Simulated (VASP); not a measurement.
# GdN (P-6m2) in VASP: single point with PBE

Aim: the single point of GdN with PBE.

Everything below comes from runs of VASP 6.6.1. Logs are shortened: lines on timing, memory, paths and dates and some standing lists are left out, and cuts for length are marked.

**1. The cell of the first run**

The structure is hexagonal, space group P-6m2 (No. 187). The conventional cell has a = 3.399 Å, b = 3.399 Å, c = 3.090 Å, α = 90.00°, β = 90.00°, γ = 120.00°. Gd (site symmetry -6m2) has 6 N at 2.50 Å and 8 Gd at 3.09 to 3.40 Å within 3.4 Å. Within 3.4 Å of N (site symmetry -6m2) lie 6 Gd at 2.50 Å and 8 N at 3.09 to 3.40 Å.

The cell was generated, and may not be a known phase.

**2. Single point, PBE, collinear spin, ferromagnetic start**

The input, INCAR:

```
PREC = Accurate
ENCUT = 520
EDIFF = 1E-7
ISMEAR = 0
SIGMA = 0.1
LREAL = False
LASPH = True
NELM = 150
ALGO = Normal
ISIF = 2
LWAVE = False
LCHARG = True
ISPIN = 2
MAGMOM = 7.53 0
LORBIT = 11
LMAXMIX = 6
GGA = PE
LELF = True
LVHAR = True
NBANDS = 22
```

The input, KPOINTS:

```
regular mesh
0
Gamma
  18 18 18
```

The input, POSCAR:

```
GdN
1.0
    3.3989072594      0.0000000000      0.0000000000
   -1.6994536297      2.9435400317      0.0000000000
    0.0000000000      0.0000000000      3.0903969248
Gd N
1 1
Direct
    0.3333333333      0.6666666667      0.5000000000
    0.0000000000      0.0000000000      0.0000000000
```

Potentials or basis: VASP PAW PBE potentials, release 64 (Gd, N).

On the command line:

```bash
$ cat potpaw_PBE.64/Gd/POTCAR potpaw_PBE.64/N/POTCAR > POTCAR
$ mpirun -np 1 vasp_std > vasp.out
```

OUTCAR:

```text
PREC = Accurate
   ENCUT = 520
   EDIFF = 1E-7
   ISMEAR = 0
   LREAL = False
   LASPH = True
   NELM = 150
   ISIF = 2
   ISPIN = 2
   LORBIT = 11
   GGA = PE

 ion  position               nearest neighbor table
   1  0.333  0.667  0.500-   2 2.50   2 2.50   2 2.50   2 2.50   2 2.50   2 2.50
   2  0.000  0.000  0.000-   1 2.50   1 2.50   1 2.50   1 2.50   1 2.50   1 2.50

  LATTYP: Found a hexagonal cell.
 ALAT       =     3.3989072594
 C/A-ratio  =     0.9092324941

  Lattice vectors:

 A1 = (   3.3989072594,   0.0000000000,   0.0000000000)
 A2 = (  -1.6994536297,   2.9435400317,   0.0000000000)
 A3 = (   0.0000000000,   0.0000000000,   3.0903969248)

Analysis of symmetry for initial positions (statically):
=====================================================================
 Subroutine PRICEL returns:
 Original cell was already a primitive cell.

 Routine SETGRP: Setting up the symmetry group for a
 hexagonal supercell.

 Subroutine GETGRP returns: Found 12 space group operations
 (whereof 12 operations were pure point group operations)
 out of a pool of 24 trial point group operations.

The static configuration has the point symmetry D_3h.

Analysis of symmetry for dynamics (positions and initial velocities):
=====================================================================
 Subroutine PRICEL returns:
 Original cell was already a primitive cell.

 Routine SETGRP: Setting up the symmetry group for a
 hexagonal supercell.

 Subroutine GETGRP returns: Found 12 space group operations
 (whereof 12 operations were pure point group operations)
 out of a pool of 24 trial point group operations.

The dynamic configuration has the point symmetry D_3h.

Analysis of structural, dynamic, and magnetic symmetry:
=====================================================================
 Subroutine PRICEL returns:
 Original cell was already a primitive cell.

 Routine SETGRP: Setting up the symmetry group for a
 hexagonal supercell.

 Subroutine GETGRP returns: Found 12 space group operations
 (whereof 12 operations were pure point group operations)
 out of a pool of 24 trial point group operations.

The overall configuration has the point symmetry D_3h.

 Subroutine INISYM returns: Found 12 space group operations
 (whereof 12 operations are pure point group operations),
 and found     1 'primitive' translations

----------------------------------------------------------------------------------------

                                     Primitive cell

  volume of cell :      30.9189

  direct lattice vectors                    reciprocal lattice vectors
     3.398907259  0.000000000  0.000000000     0.294212205  0.169863496  0.000000000
    -1.699453630  2.943540032  0.000000000     0.000000000  0.339726992  0.000000000
     0.000000000  0.000000000  3.090396925     0.000000000  0.000000000  0.323583030

  length of vectors
     3.398907259  3.398907259  3.090396925     0.339726992  0.339726992  0.323583030

  position of ions in fractional coordinates (direct lattice)
     0.333333333  0.666666667  0.500000000
     0.000000000  0.000000000  0.000000000

  ion indices of the primitive-cell ions
   primitive index   ion index
                 1           1
                 2           2

----------------------------------------------------------------------------------------

 KPOINTS: regular mesh

Automatic generation of k-mesh.
 Grid dimensions read from file:
 generate k-points for:   18   18   18

 Generating k-lattice:

  Cartesian coordinates                     Fractional coordinates (reciprocal lattice)
     0.016345123  0.009436861  0.000000000     0.055555556 -0.000000000  0.000000000
     0.000000000  0.018873722  0.000000000     0.000000000  0.055555556  0.000000000
     0.000000000  0.000000000  0.017976835     0.000000000  0.000000000  0.055555556

  Length of vectors
     0.018873722  0.018873722  0.017976835

  Shift w.r.t. Gamma in fractional coordinates (k-lattice)
     0.000000000  0.000000000  0.000000000

 Subroutine IBZKPT returns following result:
 ===========================================

 Found    370 irreducible k-points:

 Following reciprocal coordinates:
            Coordinates               Weight
  0.000000  0.000000  0.000000      1.000000
  0.055556  0.000000  0.000000      6.000000
  0.111111  0.000000  0.000000      6.000000
  0.166667  0.000000  0.000000      6.000000
  0.222222  0.000000  0.000000      6.000000
  0.277778  0.000000  0.000000      6.000000
[... 16 lines left out ...]
  0.333333  0.111111  0.000000     12.000000
  0.388889  0.111111  0.000000     12.000000
 [... further k-points ...]
   k-points           NKPTS =    370   k-points in BZ     NKDIM =    370   number of bands    NBANDS=     22
   number of dos      NEDOS =    301   number of ions     NIONS =      2
   total plane-waves  NPLWV =  18816
   dimension x,y,z NGX =    28 NGY =   28 NGZ =   24
   dimension x,y,z NGXF=    56 NGYF=   56 NGZF=   48
   ions per type =               1   1
   NGX,Y,Z   is equivalent  to a cutoff of  13.70, 13.70, 12.91 a.u.
   NGXF,Y,Z  is equivalent  to a cutoff of  27.39, 27.39, 25.82 a.u.
 SYSTEM =  unknown system
   PREC   = accura    normal or accurate (medium, high low for compatibility)
   ISTART =      0    job   : 0-new  1-cont  2-samecut
   ICHARG =      2    charge: 1-file 2-atom 10-const
   ISPIN  =      2    spin polarized calculation?
   LNONCOLLINEAR =      F non collinear calculations
   LSORBIT =      F    spin-orbit coupling
   LASPH  =      T    aspherical Exc in radial PAW
   ENCUT  =  520.0 eV  38.22 Ry    6.18 a.u.   6.32  6.32  5.75*2*pi/ulx,y,z
   NELM   =    150;   NELMIN=  2; NELMDL= -5     # of ELM steps
   EDIFF  = 0.1E-06   stopping-criterion for ELM
   LREAL  =      F    real-space projection
   EDIFFG = 0.1E-05   stopping-criterion for IOM
   NSW    =      0    number of steps for IOM
   IBRION =     -1    ionic relax: 0-MD 1-quasi-New 2-CG
   NFREE  =      0    steps in history (QN), initial steepest desc. (CG)
   ISIF   =      2    stress and relaxation
   ISYM   =      2    0-nonsym 1-usesym 2-fastsym
   POTIM  = 0.5000    time-step for ionic-motion
   TEBEG  =    0.0;   TEEND  =   0.0 temperature during run
   PSTRESS=    0.0 pullay stress
   NELECT =      23.0000    total number of electrons
   NUPDOWN=      -1.0000    fix difference up-down
   EMIN   =  10.00;   EMAX   =-10.00  energy-range for DOS
   EFERMI =   0.00;   METHOD = LEGACY
   ISMEAR =     0;   SIGMA  =   0.10  broadening in eV -4-tet -1-fermi 0-gaus
   EFERMI_NEDOS =   21; number of points for ismear=-14 and -15
   IALGO  =     38    algorithm
   IMIX   =      4    mixing-type and parameters
     AMIX     =   0.40;   BMIX     =  1.00
     AMIX_MAG =   1.60;   BMIX_MAG =  1.00
  volume/ion in A,a.u.               =      15.46       104.33
  Fermi-wavevector in a.u.,A,eV,Ry     =   1.483348  2.803121 29.937173  2.200320
  Thomas-Fermi vector in A             =   2.597020
   LORBIT       =     11    0 simple, 1 ext, 2 COOP (PROOUT), +10 PAW based schemes
   GGA     = PE    functional components
   LHFCALC =     F    Hartree Fock is set to
   AEXX    =    0.0000 exact exchange contribution
   IVDW    =     0    specifies the selected vdW correction
   LEPSILON=     F    determine dielectric tensor
   LRPA    =     F    only Hartree local field effects (RPA)
 spin polarized calculation
 Gauss-broadening in eV      SIGMA  =   0.10
  energy-cutoff  :      520.00
  volume of cell :       30.92
 maximum number of plane-waves:       852
 NGX is ok and might be reduce to    28

 number of electron      23.0000005 magnetization       6.9997636

 Free energy of the ion-electron system (eV)
  ---------------------------------------------------
  ext. energy  EPLUGINS =         0.00000000
  ---------------------------------------------------
  free energy    TOTEN  =       -22.39869049 eV

  energy without entropy =      -22.39851373  energy(sigma->0) =      -22.39860211

 E-fermi :   4.1564     XC(G=0): -11.5437

 val. band max:        4.0931290371   @ k =   0.1111   0.0556   0.0000
 cond. band min:       4.1565350187   @ k =   0.1667   0.0000   0.0000
 fundamental gap:      0.0634059816
 Fermi energy:         4.1564084396

 spin component 1

 k-point     1 :       0.0000    0.0000    0.0000
  band No.  band energies     occupation
      1     -40.0566      1.00000
      2     -17.0537      1.00000
      3     -17.0537      1.00000
      4     -16.7819      1.00000
      5      -9.0281      1.00000
      6       0.3483      1.00000
[... 14 lines left out ...]
     21      11.2981      0.00000
     22      17.2469      0.00000
[... 552 lines left out ...]
  band No.  band energies     occupation
      1     -39.9608      1.00000
      2     -18.1445      1.00000
      3     -17.3775      1.00000
      4     -16.6404      1.00000
      5      -7.7107      1.00000
      6       0.1537      1.00000
[... 14 lines left out ...]
     21      13.6093      0.00000
     22      16.5510      0.00000

 [... further k-points ...]

 spin component 2

 k-point     1 :       0.0000    0.0000    0.0000
  band No.  band energies     occupation
      1     -36.9696      1.00000
      2     -14.8242      1.00000
      3     -14.8242      1.00000
      4     -14.5211      1.00000
      5      -8.9696      1.00000
      6       2.5651      1.00000
[... 14 lines left out ...]
     21      12.5369      0.00000
     22      17.9328      0.00000
[... 552 lines left out ...]
  band No.  band energies     occupation
      1     -36.8473      1.00000
      2     -16.2308      1.00000
      3     -15.2275      1.00000
      4     -14.3364      1.00000
      5      -7.5028      1.00000
      6       0.8523      1.00000
[... 14 lines left out ...]
     21      14.5745      0.00000
     22      17.5441      0.00000

 [... further k-points ...]

------------------------ aborting loop because EDIFF is reached ----------------------------------------

  FORCE on cell =-STRESS in cart. coord.  units (eV):
  Direction    XX          YY          ZZ          XY          YZ          ZX
  --------------------------------------------------------------------------------------
  -------------------------------------------------------------------------------------
  Total        0.0109892      0.0109892      0.0318602      0.0000000     -0.0000000      0.0000000
  in kB        0.5694486      0.5694486      1.6509574      0.0000000     -0.0000000      0.0000000
  external PRESSURE =       0.9299515 kB  Pullay stress =       0.0000000 kB

 VOLUME and BASIS-vectors are now :
 -----------------------------------------------------------------------------
  energy-cutoff  :      520.00
  volume of cell :       30.92
      direct lattice vectors                 reciprocal lattice vectors
     3.398907259  0.000000000  0.000000000     0.294212205  0.169863496  0.000000000
    -1.699453630  2.943540032  0.000000000     0.000000000  0.339726992  0.000000000
     0.000000000  0.000000000  3.090396925     0.000000000  0.000000000  0.323583030

 POSITION                                       TOTAL-FORCE (eV/Angst)
 -----------------------------------------------------------------------------------
     -0.00000      1.96236      1.54520        -0.000000      0.000000      0.000000
      0.00000      0.00000      0.00000         0.000000      0.000000      0.000000
 -----------------------------------------------------------------------------------
    total drift:                                0.000000     -0.000000     -0.000000

  FREE ENERGIE OF THE ION-ELECTRON SYSTEM (eV)
  ---------------------------------------------------
  free  energy   TOTEN  =       -22.3986904870 eV

  energy  without entropy=      -22.3985137309  energy(sigma->0) =      -22.39860211

 total charge

# of ion       s       p       d       f       tot
--------------------------------------------------
    1        2.041   5.638   0.560   7.025  15.265
    2        1.246   2.388   0.000   0.000   3.634
--------------------------------------------------
tot          3.287   8.025   0.560   7.025  18.898

 magnetization (x)

# of ion       s       p       d       f       tot
--------------------------------------------------
    1       -0.002  -0.077   0.083   6.784   6.788
    2       -0.005  -0.042   0.000   0.000  -0.047
--------------------------------------------------
tot         -0.007  -0.119   0.083   6.784   6.741
```

Run time: 23 min. Hardware: 1 thread of Intel Xeon (Emerald Rapids), shared host; peak memory 0.53 GiB.

What came out:

- Free energy: -22.3987 eV
- Pressure: 0.1 GPa
- Band gap on the k mesh: 0.02 eV
- Net moment: 7.00 μB per cell
- Site moments: Gd +6.79; N -0.05 μB
- Valence electrons inside the program's atomic spheres: Gd 15.27; N 3.63

Levels at points of the mesh, in eV from the valence-band top:
Spin up:
```
           k point  band 11  band 12  band 13  band 14  band 15  band 16  band 17  band 18  band 19  band 20
(0.00, 0.00, 0.00)    -3.59    -3.55    -1.66    -1.66    -0.42     0.42     2.86     5.79     5.79     7.14
(0.50, 0.00, 0.00)    -3.54    -3.49    -3.42    -1.06    -0.29     0.03     5.21     6.36     7.24     7.40
(0.00, 0.00, 0.50)    -3.55    -3.50    -3.50    -0.83    -0.83     2.98     2.98     4.96     5.17     5.17
(0.50, 0.00, 0.50)    -3.57    -3.50    -3.11    -2.35    -2.13     2.75     5.42     7.48     8.13     8.92
```
Spin down:
```tsv
k point	band 5	band 6	band 7	band 8	band 9	band 10	band 11	band 12
(0.00, 0.00, 0.00)	-13.13	-1.59	-1.59	-0.23	0.41	1.09	1.69	1.69
(0.50, 0.00, 0.00)	-11.70	-3.43	-1.30	-0.77	0.81	1.52	1.53	1.80
(0.00, 0.00, 0.50)	-11.08	-4.20	-1.35	-1.35	1.31	1.53	1.89	1.94
(0.50, 0.00, 0.50)	-12.33	-2.90	-2.28	-2.22	1.58	1.61	1.67	1.81
```

Caveat: spin-orbit coupling is left out, which moves the levels of the heavy elements; a cell with one magnetic atom can't hold antiferromagnetic order, which such compounds often take; semilocal functionals describe open f shells poorly, which spoils levels, moments and volumes.

The gap in the log of VASP goes by the Fermi energy; the results here count the filled bands.